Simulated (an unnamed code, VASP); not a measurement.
Li5BiS in VASP and in the unnamed code

```
Li Bi S
1.0
     0.00000    4.87340    4.87340
     4.87340    0.00000    4.87340
     4.87340    4.87340    0.00000
Li Bi S
5 1 1
Direct
  0.40026 0.40026 0.40026
  0.40026 0.40026 0.79921
  0.40026 0.79921 0.40026
  0.79921 0.40026 0.40026
  0.75000 0.75000 0.75000
  0.25000 0.25000 0.25000
  0.00000 0.00000 0.00000
```

Alike in both runs: functional PBE; k mesh 4 × 4 × 4; occupations gaussian, width 0.1 eV; no spin polarisation.

The unnamed code relaxed the structure, and its values are those at the end. VASP's run is a single point on that final structure, the one shown.

```csv
,VASP,unnamed code
version,VASP 6.6.1,unnamed code
potentials or method,"VASP PAW PBE potentials, release 64 (Li_sv, Bi_d, S)","scalar-relativistic, plane waves, PAW"
plane-wave cutoff (eV),520,420
valence electrons in the cell,36,36
```

```csv
,VASP,unnamed code,unnamed code less VASP
gap on the k mesh at the Fermi level (eV),none,none,-
rms of the force components (eV/Å),0.004,0.005,+0.0010
```

A gap of «none» marks a metal or a gap that the smearing closes.

Neither program's run includes spin-orbit coupling. Noted on VASP's run: the cutoff is under 1.25 times that of the potentials, so the pressure is a little rough.

Run times:

|  | VASP | unnamed code |
| --- | --- | --- |
| wall time | not given | 32 s |
| run on | 1 core | 1 thread |
| processor | AMD EPYC 9R45 (Zen 5) | Arm Neoverse V1 |
| launch command | `mpirun -np 1 vasp_std > vasp.out` | `dft run input.yaml --threads 1 --pin off --max-ram 2048MiB --backend cpu --events-out ev --progress --plain --runs-dir out` |

Each run was timed once on a host shared with other jobs, which can slow it. The unnamed code's time covers its whole relaxation, of 10 steps. The unnamed code was a development build.
